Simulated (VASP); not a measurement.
# Sc (P6_3/mmc) in VASP: notebook, part 2 of 2

VASP 6.6.1.

### 3 Single point, PBE

This run uses another cell than the first one, of 24.65 Å³/atom, 1.249 times its volume.

File INCAR:

```
SYSTEM = Sc
ALGO     = Fast           ! electronic algorithm
EDIFF    = 1E-7           ! SCF threshold, eV
ENCUT    = 520            ! plane-wave cutoff, eV
GGA      = PE             ! functional
ISIF     = 2              ! what is computed and relaxed
ISMEAR   = 0              ! smearing method
LASPH    = .True.         ! aspherical terms in the spheres
LCHARG   = .True.         ! write CHGCAR
LELF     = .True.         ! ELF
LREAL    = .False.        ! projectors in reciprocal space
LVHAR    = .True.       
LWAVE    = .False.        ! write WAVECAR
NBANDS   = 18             ! bands
NELM     = 60             ! most SCF steps
PREC     = Accurate       ! precision mode
SIGMA    = 0.1            ! smearing width, eV
```

File KPOINTS:

```
k-points
0
Gamma
  12 12 8
  0 0 0
```

File POSCAR:

```
Sc
1.0
    3.3205782879      0.0000000000      0.0000000000
   -1.6602891440      2.8757051526      0.0000000000
    0.0000000000      0.0000000000      5.1626545144
Sc
2
Direct
    0.3333333333      0.6666666667      0.2500000000
    0.6666666667      0.3333333333      0.7500000000
```

Potentials or basis: VASP PAW PBE potentials, release 64 (Sc_sv).

Command:

```console
> cat potpaw_PBE.64/Sc_sv/POTCAR > POTCAR
> mpirun -np 1 vasp_std > vasp.out
```

OUTCAR:

```text
SYSTEM = Sc
   EDIFF = 1E-7
   ENCUT = 520
   GGA = PE
   ISIF = 2
   ISMEAR = 0
   LASPH = .True.
   LREAL = .False.
   NELM = 60
   PREC = Accurate

 ion  position               nearest neighbor table
   1  0.333  0.667  0.250-   2 3.22   2 3.22   2 3.22   2 3.22   2 3.22   2 3.22
   2  0.667  0.333  0.750-   1 3.22   1 3.22   1 3.22   1 3.22   1 3.22   1 3.22

  LATTYP: Found a hexagonal cell.
 ALAT       =     3.3205782879
 C/A-ratio  =     1.5547456096

  Lattice vectors:

 A1 = (   3.3205782879,   0.0000000000,   0.0000000000)
 A2 = (  -1.6602891440,   2.8757051526,   0.0000000000)
 A3 = (   0.0000000000,   0.0000000000,   5.1626545144)

Analysis of symmetry for initial positions (statically):
=====================================================================
 Subroutine PRICEL returns:
 Original cell was already a primitive cell.

 Routine SETGRP: Setting up the symmetry group for a
 hexagonal supercell.

 Subroutine GETGRP returns: Found 24 space group operations
 (whereof 12 operations were pure point group operations)
 out of a pool of 24 trial point group operations.

The static configuration has the point symmetry D_3d.
 The point group associated with its full space group is D_6h.

[... 157 lines left out ...]
  ext. energy  EPLUGINS =         0.00000000
  ---------------------------------------------------
  free energy    TOTEN  =       -12.50878191 eV

  energy without entropy =      -12.48842863  energy(sigma->0) =      -12.49860527

 E-fermi :   3.6775     XC(G=0):  -9.8768

 val. band max:        3.6701622749   @ k =   0.4167   0.1667   0.3750
 cond. band min:       3.6845788032   @ k =   0.1667   0.0833   0.2500
 fundamental gap:      0.0144165284
 Fermi energy:         3.6775254782

 k-point     1 :       0.0000    0.0000    0.0000
  band No.  band energies     occupation
      1     -45.7395      2.00000
      2     -45.6681      2.00000
      3     -24.5688      2.00000
      4     -24.2291      2.00000
      5     -24.2291      2.00000
      6     -24.1619      2.00000
[... 481 lines left out ...]
      5     -24.3610      2.00000
      6     -24.2878      2.00000
[... 10 lines left out ...]
     17       6.8814      0.00000
     18       6.9227      0.00000

 [... further k-points ...]
[... 5 lines left out ...]
  --------------------------------------------------------------------------------------
  -------------------------------------------------------------------------------------
  Total       -0.0133734     -0.0133734      0.0226503      0.0000000     -0.0000000     -0.0000000
  in kB       -0.4346303     -0.4346303      0.7361291      0.0000000     -0.0000000     -0.0000000
  external PRESSURE =      -0.0443772 kB  Pullay stress =       0.0000000 kB

 VOLUME and BASIS-vectors are now :
 -----------------------------------------------------------------------------
  energy-cutoff  :      520.00
  volume of cell :       49.30
      direct lattice vectors                 reciprocal lattice vectors
     3.320578288  0.000000000  0.000000000     0.301152364  0.173870398  0.000000000
    -1.660289144  2.875705153  0.000000000     0.000000000  0.347740796  0.000000000
     0.000000000  0.000000000  5.162654514     0.000000000  0.000000000  0.193698803

 POSITION                                       TOTAL-FORCE (eV/Angst)
 -----------------------------------------------------------------------------------
     -0.00000      1.91714      1.29066        -0.000000     -0.000000      0.000000
      1.66029      0.95857      3.87199         0.000000      0.000000      0.000000
 -----------------------------------------------------------------------------------
    total drift:                                0.000000     -0.000000      0.000000

  FREE ENERGIE OF THE ION-ELECTRON SYSTEM (eV)
  ---------------------------------------------------
  free  energy   TOTEN  =       -12.5087819108 eV

  energy  without entropy=      -12.4884286329  energy(sigma->0) =      -12.49860527
```

Run time: 60 s. Hardware: 1 thread of AMD EPYC 9R45 (Zen 5), shared host; peak memory 0.18 GiB.

What came out:

- Free energy: -12.5088 eV
- Pressure: 0.0 GPa
- Band gap on the k mesh: zero (band 11 reaches 4.66 eV, above the bottom of band 12 at 3.19 eV)

Levels at points of the mesh, in eV from the Fermi level:
| k point | band 8 | band 9 | band 10 | band 11 | band 12 | band 13 | band 14 | band 15 |
| --- | --- | --- | --- | --- | --- | --- | --- | --- |
| (0.00, 0.00, 0.00) | -27.81 | -5.13 | -1.63 | 0.63 | 1.59 | 1.59 | 1.86 | 2.04 |
| (0.50, 0.00, 0.00) | -27.88 | -1.62 | -1.06 | -0.67 | -0.35 | 1.30 | 1.33 | 1.88 |
| (0.00, 0.00, 0.50) | -27.87 | -3.58 | -3.58 | 0.98 | 0.98 | 1.50 | 1.50 | 1.50 |
| (0.50, 0.00, 0.50) | -27.92 | -1.47 | -1.47 | 0.07 | 0.07 | 1.28 | 1.28 | 2.36 |
